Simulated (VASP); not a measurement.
# Cr (Im-3m) in VASP: notebook

Cr is run at these levels: r2SCAN+rVV10; tasks: relaxation of cell and atoms, single point.

Everything below comes from runs of VASP 6.6.1. Logs are shortened: lines on timing, memory, paths and dates and some standing lists are left out, and cuts for length are marked.

## Step 1: The cell of the first run

The structure is cubic, space group Im-3m (No. 229). The conventional cell has a = 2.800 Å, b = 2.800 Å, c = 2.800 Å, α = 90.00°, β = 90.00°, γ = 90.00°. Within 3.2 Å of Cr (site symmetry m-3m) lie 14 Cr at 2.42 to 2.80 Å.

## Step 2: Relaxation of cell and atoms, r2SCAN+rVV10

The input, POSCAR:

```
Cr
1.0
   -1.4000000000      1.4000000000      1.4000000000
    1.4000000000     -1.4000000000      1.4000000000
    1.4000000000      1.4000000000     -1.4000000000
Cr
1
Direct
    0.0000000000      0.0000000000      0.0000000000
```

The input, INCAR.step1:

```
SYSTEM = Cr
PREC = Accurate
ENCUT = 550
ISMEAR = 0
SIGMA = 0.1
LREAL = .FALSE.
LASPH = .TRUE.
NELM = 120
GGA = PE
ALGO = Normal
EDIFF = 1E-5
LWAVE = .TRUE.
LCHARG = .FALSE.
GGA_COMPAT = .FALSE.
IBRION = 2
ISIF = 3
EDIFFG = -0.005
NELMIN = 4
NSW = 100
```

The input, INCAR.step2:

```
SYSTEM = Cr
PREC = Accurate
ENCUT = 550
EDIFF = 1E-7
ISMEAR = 0
SIGMA = 0.1
LREAL = .FALSE.
LASPH = .TRUE.
NELM = 120
ALGO = Normal
ISIF = 3
LWAVE = .FALSE.
LCHARG = .FALSE.
METAGGA = R2SCAN
LMIXTAU = .TRUE.
LUSE_VDW = .TRUE.
IVDW_NL = 2
BPARAM = 11.95
CPARAM = 0.0093
IBRION = 2
NSW = 100
EDIFFG = -0.05
ISTART = 1
GGA_COMPAT = .FALSE.
NELMIN = 4
```

The input, KPOINTS:

```
regular mesh
0
G
  10 10 10
  0 0 0
```

Potentials or basis: VASP PAW PBE potentials, release 64 (Cr_pv).

Started as:

```
$ cat potpaw_PBE.64/Cr_pv/POTCAR > POTCAR
$ cp INCAR.step1 INCAR
$ mpirun -np 1 vasp_std > vasp.out
$ cp INCAR.step2 INCAR
$ mpirun -np 1 vasp_std > vasp.out
```

OUTCAR:

```text
SYSTEM = Cr
   PREC = Accurate
   ENCUT = 550
   EDIFF = 1E-7
   ISMEAR = 0
   LREAL = .FALSE.
   LASPH = .TRUE.
   NELM = 120
   ISIF = 3
   METAGGA = R2SCAN
   IVDW_NL = 2
   BPARAM = 11.95
   IBRION = 2
   NSW = 100
   EDIFFG = -0.05
   ISTART = 1
   NELMIN = 4

 ion  position               nearest neighbor table
   1  0.000  0.000  0.000-

  LATTYP: Found a body centered cubic cell.
 ALAT       =     2.8000000000

  Lattice vectors:

 A1 = (  -1.4000000000,   1.4000000000,   1.4000000000)
 A2 = (   1.4000000000,  -1.4000000000,   1.4000000000)
 A3 = (   1.4000000000,   1.4000000000,  -1.4000000000)

Analysis of symmetry for initial positions (statically):
=====================================================================
 Subroutine PRICEL returns:
 Original cell was already a primitive cell.

 Routine SETGRP: Setting up the symmetry group for a
 body centered cubic supercell.

 Subroutine GETGRP returns: Found 48 space group operations
 (whereof 48 operations were pure point group operations)
 out of a pool of 48 trial point group operations.

The static configuration has the point symmetry O_h .

Analysis of symmetry for dynamics (positions and initial velocities):
=====================================================================
 Subroutine PRICEL returns:
 Original cell was already a primitive cell.

 Routine SETGRP: Setting up the symmetry group for a
 body centered cubic supercell.

 Subroutine GETGRP returns: Found 48 space group operations
 (whereof 48 operations were pure point group operations)
 out of a pool of 48 trial point group operations.

The dynamic configuration has the point symmetry O_h .

 Subroutine INISYM returns: Found 48 space group operations
 (whereof 48 operations are pure point group operations),
 and found     1 'primitive' translations

----------------------------------------------------------------------------------------

                                     Primitive cell

  volume of cell :      10.9760

  direct lattice vectors                    reciprocal lattice vectors
    -1.400000000  1.400000000  1.400000000     0.000000000  0.357142857  0.357142857
     1.400000000 -1.400000000  1.400000000     0.357142857  0.000000000  0.357142857
     1.400000000  1.400000000 -1.400000000     0.357142857  0.357142857  0.000000000

  length of vectors
     2.424871131  2.424871131  2.424871131     0.505076272  0.505076272  0.505076272

  position of ions in fractional coordinates (direct lattice)
     0.000000000  0.000000000  0.000000000

  ion indices of the primitive-cell ions
   primitive index   ion index
                 1           1

----------------------------------------------------------------------------------------

 KPOINTS: regular mesh

Automatic generation of k-mesh.
 Grid dimensions read from file:
 generate k-points for:   10   10   10

 Generating k-lattice:

  Cartesian coordinates                     Fractional coordinates (reciprocal lattice)
     0.000000000  0.035714286  0.035714286     0.100000000  0.000000000  0.000000000
     0.035714286  0.000000000  0.035714286     0.000000000  0.100000000  0.000000000
     0.035714286  0.035714286  0.000000000     0.000000000  0.000000000  0.100000000

  Length of vectors
     0.050507627  0.050507627  0.050507627

  Shift w.r.t. Gamma in fractional coordinates (k-lattice)
     0.000000000  0.000000000  0.000000000

 Subroutine IBZKPT returns following result:
 ===========================================

 Found     47 irreducible k-points:

 Following reciprocal coordinates:
            Coordinates               Weight
  0.000000  0.000000  0.000000      1.000000
  0.100000  0.000000  0.000000     12.000000
  0.200000  0.000000  0.000000     12.000000
  0.300000  0.000000  0.000000     12.000000
  0.400000  0.000000  0.000000     12.000000
  0.500000  0.000000  0.000000      6.000000
[... 16 lines left out ...]
  0.300000  0.300000  0.100000      8.000000
 -0.300000  0.300000  0.100000     24.000000
 [... further k-points ...]
   k-points           NKPTS =     47   k-points in BZ     NKDIM =     47   number of bands    NBANDS=     10
   number of dos      NEDOS =    301   number of ions     NIONS =      1
   total plane-waves  NPLWV =   8000
   dimension x,y,z NGX =    20 NGY =   20 NGZ =   20
   dimension x,y,z NGXF=    40 NGYF=   40 NGZF=   40
   ions per type =               1
   NGX,Y,Z   is equivalent  to a cutoff of  13.71, 13.71, 13.71 a.u.
   NGXF,Y,Z  is equivalent  to a cutoff of  27.42, 27.42, 27.42 a.u.
 SYSTEM =  Cr
   PREC   = accura    normal or accurate (medium, high low for compatibility)
   ISTART =      1    job   : 0-new  1-cont  2-samecut
   ICHARG =      0    charge: 1-file 2-atom 10-const
   ISPIN  =      1    spin polarized calculation?
   LNONCOLLINEAR =      F non collinear calculations
   LSORBIT =      F    spin-orbit coupling
   LASPH  =      T    aspherical Exc in radial PAW
   ENCUT  =  550.0 eV  40.42 Ry    6.36 a.u.   4.64  4.64  4.64*2*pi/ulx,y,z
   NELM   =    120;   NELMIN=  4; NELMDL=  0     # of ELM steps
   EDIFF  = 0.1E-06   stopping-criterion for ELM
   LREAL  =      F    real-space projection
   EDIFFG = -.5E-01   stopping-criterion for IOM
   NSW    =    100    number of steps for IOM
   IBRION =      2    ionic relax: 0-MD 1-quasi-New 2-CG
   NFREE  =      1    steps in history (QN), initial steepest desc. (CG)
   ISIF   =      3    stress and relaxation
   ISYM   =      2    0-nonsym 1-usesym 2-fastsym
   POTIM  = 0.5000    time-step for ionic-motion
   TEBEG  =    0.0;   TEEND  =   0.0 temperature during run
   PSTRESS=    0.0 pullay stress
   NELECT =      12.0000    total number of electrons
   NUPDOWN=      -1.0000    fix difference up-down
   EMIN   =  10.00;   EMAX   =-10.00  energy-range for DOS
   EFERMI =   0.00;   METHOD = LEGACY
   ISMEAR =     0;   SIGMA  =   0.10  broadening in eV -4-tet -1-fermi 0-gaus
   EFERMI_NEDOS =   21; number of points for ismear=-14 and -15
   IALGO  =     38    algorithm
   IMIX   =      4    mixing-type and parameters
     AMIX     =   0.40;   BMIX     =  1.00
     AMIX_MAG =   1.60;   BMIX_MAG =  1.00
  volume/ion in A,a.u.               =      10.98        74.07
  Fermi-wavevector in a.u.,A,eV,Ry     =   1.686503  3.187029 38.698964  2.844294
  Thomas-Fermi vector in A             =   2.769157
   LORBIT       =      0    0 simple, 1 ext, 2 COOP (PROOUT), +10 PAW based schemes
   METAGGA = R2SCAN    functional components
   LHFCALC =     F    Hartree Fock is set to
   AEXX    =    0.0000 exact exchange contribution
   IVDW_NL    =     2    kernel type
   BPARAM     =11.9500
   IVDW    =     0    specifies the selected vdW correction
   LEPSILON=     F    determine dielectric tensor
   LRPA    =     F    only Hartree local field effects (RPA)
 conjugate gradient relaxation of ions
 non-spin polarized calculation
 Gauss-broadening in eV      SIGMA  =   0.10
  energy-cutoff  :      550.00
  volume of cell :       10.98
 maximum number of plane-waves:       335
   NGX =  9   NGY =  9   NGZ =  9

--------------------------------------- Ionic step        1  -------------------------------------------

 number of electron      12.0000009 magnetization

 Free energy of the ion-electron system (eV)
  ---------------------------------------------------
  ext. energy  EPLUGINS =         0.00000000
  ---------------------------------------------------
  free energy    TOTEN  =       -14.53856929 eV

  energy without entropy =      -14.53411451  energy(sigma->0) =      -14.53634190

------------------------ aborting loop because EDIFF is reached ----------------------------------------

  FORCE on cell =-STRESS in cart. coord.  units (eV):
  Direction    XX          YY          ZZ          XY          YZ          ZX
  --------------------------------------------------------------------------------------
  -------------------------------------------------------------------------------------
  Total        0.6126083      0.6126083      0.6126083     -0.0000000     -0.0000000      0.0000000
  in kB       89.4230294     89.4230294     89.4230294     -0.0000000     -0.0000000      0.0000000
  external PRESSURE =      89.4230294 kB  Pullay stress =       0.0000000 kB

 VOLUME and BASIS-vectors are now :
 -----------------------------------------------------------------------------
  energy-cutoff  :      550.00
  volume of cell :       10.98
      direct lattice vectors                 reciprocal lattice vectors
    -1.400000000  1.400000000  1.400000000     0.000000000  0.357142857  0.357142857
     1.400000000 -1.400000000  1.400000000     0.357142857  0.000000000  0.357142857
     1.400000000  1.400000000 -1.400000000     0.357142857  0.357142857  0.000000000
[... 36 lines left out ...]
 POSITION                                       TOTAL-FORCE (eV/Angst)
 -----------------------------------------------------------------------------------
      1.44138      1.44138     -1.44138        -0.000000     -0.000000     -0.000000
 -----------------------------------------------------------------------------------
    total drift:                               -0.000000     -0.000000      0.000000

  FREE ENERGIE OF THE ION-ELECTRON SYSTEM (eV)
  ---------------------------------------------------
  free  energy   TOTEN  =       -14.5153107001 eV

  energy  without entropy=      -14.5111837437  energy(sigma->0) =      -14.51324722

--------------------------------------- Ionic step        3  -------------------------------------------

 number of electron      12.0000003 magnetization

 Free energy of the ion-electron system (eV)
  ---------------------------------------------------
  ext. energy  EPLUGINS =         0.00000000
  ---------------------------------------------------
  free energy    TOTEN  =       -14.54754655 eV

  energy without entropy =      -14.54331230  energy(sigma->0) =      -14.54542942

 E-fermi :  11.2353     XC(G=0): -15.1545

 val. band max:       11.1564758931   @ k =   0.1000   0.1000   0.0000
 cond. band min:      11.2399985086   @ k =  -0.3000   0.3000   0.3000
 fundamental gap:      0.0835226154
 Fermi energy:        11.2353023903

 k-point     1 :       0.0000    0.0000    0.0000
  band No.  band energies     occupation
      1     -33.1331      2.00000
      2     -33.1331      2.00000
      3     -33.1331      2.00000
      4       2.6885      2.00000
      5      10.1934      2.00000
      6      10.1934      2.00000
      7      10.1934      2.00000
      8      12.6112      0.00000
      9      12.6112      0.00000
     10      14.3637      0.00000

 k-point     2 :       0.1000    0.0000    0.0000
  band No.  band energies     occupation
      1     -33.2353      2.00000
      2     -33.1640      2.00000
      3     -33.1338      2.00000
      4       3.1500      2.00000
      5      10.0140      2.00000
      6      10.1522      2.00000
      7      10.5058      2.00000
      8      12.4225      0.00000
      9      12.6236      0.00000
     10      14.3627      0.00000
[... 274 lines left out ...]
 k-point    24 :      -0.3000    0.3000    0.1000
  band No.  band energies     occupation
      1     -33.7988      2.00000
      2     -33.3775      2.00000
      3     -33.2119      2.00000
      4       6.1618      2.00000
      5       9.3780      2.00000
      6       9.7281      2.00000
      7      11.7230      0.00000
      8      12.4969      0.00000
      9      13.2676      0.00000
     10      14.3707      0.00000

 [... further k-points ...]

------------------------ aborting loop because EDIFF is reached ----------------------------------------

  FORCE on cell =-STRESS in cart. coord.  units (eV):
  Direction    XX          YY          ZZ          XY          YZ          ZX
  --------------------------------------------------------------------------------------
  -------------------------------------------------------------------------------------
  Total       -0.0092073     -0.0092073     -0.0092073     -0.0000000      0.0000000      0.0000000
  in kB       -1.3041162     -1.3041162     -1.3041162     -0.0000000      0.0000000      0.0000000
  external PRESSURE =      -1.3041162 kB  Pullay stress =       0.0000000 kB

 VOLUME and BASIS-vectors are now :
 -----------------------------------------------------------------------------
  energy-cutoff  :      550.00
  volume of cell :       11.31
      direct lattice vectors                 reciprocal lattice vectors
    -1.414130671  1.414130671  1.414130671     0.000000000  0.353574115  0.353574115
     1.414130671 -1.414130671  1.414130671     0.353574115  0.000000000  0.353574115
     1.414130671  1.414130671 -1.414130671     0.353574115  0.353574115  0.000000000

 POSITION                                       TOTAL-FORCE (eV/Angst)
 -----------------------------------------------------------------------------------
     -0.00000      0.00000      0.00000        -0.000000      0.000000      0.000000
 -----------------------------------------------------------------------------------
    total drift:                                0.000000     -0.000000      0.000000

  FREE ENERGIE OF THE ION-ELECTRON SYSTEM (eV)
  ---------------------------------------------------
  free  energy   TOTEN  =       -14.5475465475 eV

  energy  without entropy=      -14.5433122998  energy(sigma->0) =      -14.54542942

 reached required accuracy - stopping structural energy minimisation
```

Run time: 3.5 min. Hardware: 1 thread of Intel Xeon (Emerald Rapids), shared host; peak memory 0.18 GiB.

What came out:

| Property | Result |
| --- | --- |
| Free energy | -14.5475 eV |
| Relaxed volume | 11.31 Å³/atom |
| Relaxed cell | a = 2.449 Å, b = 2.449 Å, c = 2.449 Å, α = 109.47°, β = 109.47°, γ = 109.47° |
| Space group after relaxing (to 0.1 Å) | Im-3m (No. 229) |
| Energy gained by relaxing | 9.0 meV/atom |
| Ionic steps | 3 |
| Pressure after relaxing | -0.1 GPa |
| Band gap on the k mesh | zero (bands 6 and 7 overlap by 3.56 eV) |

The path:
```tsv
step	energy change (eV)	largest force (eV/Å)	pressure (GPa)	volume (Å³)
1	0.0000	0.0000	8.94	10.98
2	0.0233	0.0000	-14.61	11.98
3	-0.0090	0.0000	-0.13	11.31
```

Final structure:
```
Cr
1.0
    -1.41413    1.41413    1.41413
     1.41413   -1.41413    1.41413
     1.41413    1.41413   -1.41413
Cr
1
Direct
  0.00000 0.00000 0.00000
```

Caveat: the PAW data sets were made with another functional, which shifts forces and pressure a little; the run has no spin polarisation. Spin polarisation is off, so any magnetic state and its effect on volume and gap are missing.

## Step 3: Single point, r2SCAN+rVV10

POSCAR is that of step 2.

The input, INCAR.step1:

```
  PREC = Accurate
  ENCUT = 550
  ISMEAR = 0
  SIGMA = 0.1
  LREAL = F
  LASPH = T
  NELM = 120
  NBANDS = 12
  GGA = PE
  ALGO = Normal
  EDIFF = 1E-5
  LWAVE = T
  LCHARG = F
  GGA_COMPAT = F
```

The input, INCAR.step2:

```
  PREC = Accurate
  ENCUT = 550
  EDIFF = 1E-6
  ISMEAR = 0
  SIGMA = 0.1
  LREAL = F
  LASPH = T
  NELM = 120
  ALGO = Normal
  ISIF = 2
  LWAVE = F
  LCHARG = F
  METAGGA = R2SCAN
  LMIXTAU = T
  LUSE_VDW = T
  IVDW_NL = 2
  BPARAM = 11.95
  CPARAM = 0.0093
  NBANDS = 12
  ISTART = 1
  GGA_COMPAT = F
```

The input, KPOINTS:

```
Automatic mesh
0
Gamma
  8 8 8
```

Potentials or basis: VASP PAW PBE potentials, release 64 (Cr_pv).

Started as:

```
$ cat potpaw_PBE.64/Cr_pv/POTCAR > POTCAR
$ cp INCAR.step1 INCAR
$ mpirun -np 1 vasp_std > vasp.out
$ cp INCAR.step2 INCAR
$ mpirun -np 1 vasp_std > vasp.out
```

It took 50 s on 1 thread of Intel Xeon 8481C, shared host; peak memory 0.18 GiB.

Results (log left out):

| Quantity | Value |
| --- | --- |
| Free energy | -14.5519 eV |
| Pressure | 8.9 GPa |
| Band gap on the k mesh | zero (bands 6 and 7 overlap by 3.71 eV) |

Levels at points of the mesh, in eV from the Fermi level:
```csv
k point,band 2,band 3,band 4,band 5,band 6,band 7,band 8,band 9,band 10,band 11
"(0.00, 0.00, 0.00)",-44.10,-44.10,-8.44,-0.87,-0.87,-0.87,1.64,1.64,3.43,23.66
"(0.50, 0.00, 0.00)",-44.45,-44.11,-4.77,-2.62,1.25,1.57,2.03,3.27,3.37,11.13
"(0.50, 0.50, 0.50)",-44.87,-44.87,-4.58,-4.58,2.84,2.84,2.84,3.37,11.63,11.63
```

Caveat: the k points lie up to 0.40 Å⁻¹ apart, too coarse for converged energies and pressures of a metal; the PAW data sets were made with another functional, which shifts forces and pressure a little; the run has no spin polarisation. Spin polarisation is off, so any magnetic state and its effect on volume and gap are missing.

The gap in the log of VASP goes by the Fermi energy; the results here count the filled bands.